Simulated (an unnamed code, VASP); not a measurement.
K2S in VASP and in the unnamed code

The input POSCAR:

```
K2S
1.0
    0.0000000000      3.7027186978      3.7027186978
    3.7027186978      0.0000000000      3.7027186978
    3.7027186978      3.7027186978      0.0000000000
K S
2 1
Direct
    0.2500000000      0.2500000000      0.2500000000
    0.7500000000      0.7500000000      0.7500000000
    0.0000000000      0.0000000000      0.0000000000
```

The input INCAR.step1:

```
SYSTEM = K2S
  ALGO = Normal
  EDIFF = 1E-5
  ENCUT = 550
  GGA = PE
  GGA_COMPAT = .FALSE.
  ISMEAR = 0
  LASPH = .TRUE.
  LCHARG = .FALSE.
  LREAL = .FALSE.
  LWAVE = .TRUE.
  NBANDS = 19
  NELM = 120
  PREC = Accurate
  SIGMA = 0.01
```

Contents of INCAR.step2:

```
SYSTEM = K2S
  ALGO = Normal
  EDIFF = 1E-6
  ENCUT = 550
  GGA_COMPAT = .FALSE.
  ISIF = 2
  ISMEAR = 0
  ISTART = 1
  LASPH = .TRUE.
  LCHARG = .FALSE.
  LMIXTAU = .TRUE.
  LREAL = .FALSE.
  LWAVE = .FALSE.
  METAGGA = R2SCAN
  NBANDS = 19
  NELM = 120
  PREC = Accurate
  SIGMA = 0.01
```

KPOINTS

```
k-points
0
G
  4 4 4
  0 0 0
```

Input for the unnamed code:

```yaml
crystal:
  lattice:
    - [0.0, 3.7027186978, 3.7027186978]
    - [3.7027186978, 0.0, 3.7027186978]
    - [3.7027186978, 3.7027186978, 0.0]
  atoms:
    - { symbol: K, position: [0.25, 0.25, 0.25] }
    - { symbol: K, position: [0.75, 0.75, 0.75] }
    - { symbol: S, position: [0.0, 0.0, 0.0] }
kpoints:
  mp_grid: { grid: [4, 4, 4] }
hamiltonian:
  xc: r2scan
scf:
  occupations: { method: fixed }
  n_extra_bands: 4
output:
  forces: true
  stress: true
  eigenvalues: true
```

Alike in both runs: task single point; functional r2SCAN; k mesh 4 × 4 × 4; no spin polarisation.

```csv
,VASP,unnamed code
version,VASP 6.6.1,unnamed code
potentials or method,"VASP PAW PBE potentials, release 64 (K_sv, S)","plane waves, PAW"
plane-wave cutoff (eV),550,500
occupations,"gaussian, width 0.01 eV",fixed
valence electrons in the cell,24,24
```

```tsv
	VASP	unnamed code	unnamed code less VASP
gap on the k mesh at the Fermi level (eV)	2.76	2.75	-0.005
pressure (GPa)	0.0	0.0	-0.02
```

VASP's potentials were made for PBE, not for r2SCAN.

Cost of the runs:

|  | VASP | unnamed code |
| --- | --- | --- |
| wall time | not given | 2.1 s |
| run on | 1 core | 4 threads |
| processor | AMD EPYC 7R13 (Zen 3) | not recorded |
| launch command | `mpirun -np 1 vasp_std > vasp.out` | `dft run input.yaml --threads 4 --pin off --max-ram 3686MiB --backend cpu --events-out ev --progress --plain --runs-dir out` |

Each run was timed once on a host shared with other jobs, which can slow it. A time includes anything else that the run computed. The unnamed code was a development build.
